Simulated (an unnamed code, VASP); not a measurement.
## Two plane-wave programs on MnSi6

```
Mn Si
1.0
     4.92162    0.00000    0.00000
     0.00000    4.92162    0.00000
     0.00000    0.00000    4.92162
Mn Si
1 6
Cartesian
  0.0000 0.0000 0.0000
  1.0335 2.4608 2.4608
  2.4608 1.0335 2.4608
  3.8881 2.4608 2.4608
  2.4608 3.8881 2.4608
  2.4608 2.4608 1.0335
  2.4608 2.4608 3.8881
```

Change from the starting cell: species swapped into the SiB6 type (Pm-3m, No. 221).

Alike in both runs: task single point; functional PBE; k mesh 4 × 4 × 4; occupations gaussian, width 0.1 eV; collinear spin.

|  | VASP | unnamed code |
| --- | --- | --- |
| version | VASP 6.6.1 | unnamed code |
| potentials or method | VASP PAW PBE potentials, release 64 (Mn_pv, Si) | scalar-relativistic, plane waves, PAW |
| plane-wave cutoff (eV) | 540 | 420 |
| valence electrons in the cell | 37 | 39 |

The unnamed code gave:

- gap on the k mesh at the Fermi level (eV): none
- rms of the force components (eV/Å): 5.669
- net moment per atom (μB): 0.63
- size of the moment on the site where the two differ most (μB): 4.69

Question: What did VASP give for the same quantities?

Answer: gap on the k mesh at the Fermi level (eV): none; rms of the force components (eV/Å): 5.603; net moment per atom (μB): 0.63; size of the moment on the site where the two differ most (μB): 4.37.

Site moments also hang on the region over which each program counts them. Atom by atom the forces differ by 0.065 eV/Å (rms over components). A gap of «none» marks a metal or a gap that the smearing closes. VASP's potentials hold 37 valence electrons a cell and the unnamed code's 39, so a difference there can come from the potentials and not from the codes.

Run times:

- unnamed code: 5.3 s of wall time on 1 thread of an Intel Xeon Platinum 8488C (Sapphire Rapids), started by `dft run input.yaml --threads 1 --pin off --max-ram 2560MiB --backend cpu --events-out ev --progress --plain --runs-dir out`.

Each run was timed once on a shared host, so it is rough. A time includes anything else that the run computed. The unnamed code was a development build. These times show the scale of the cost.
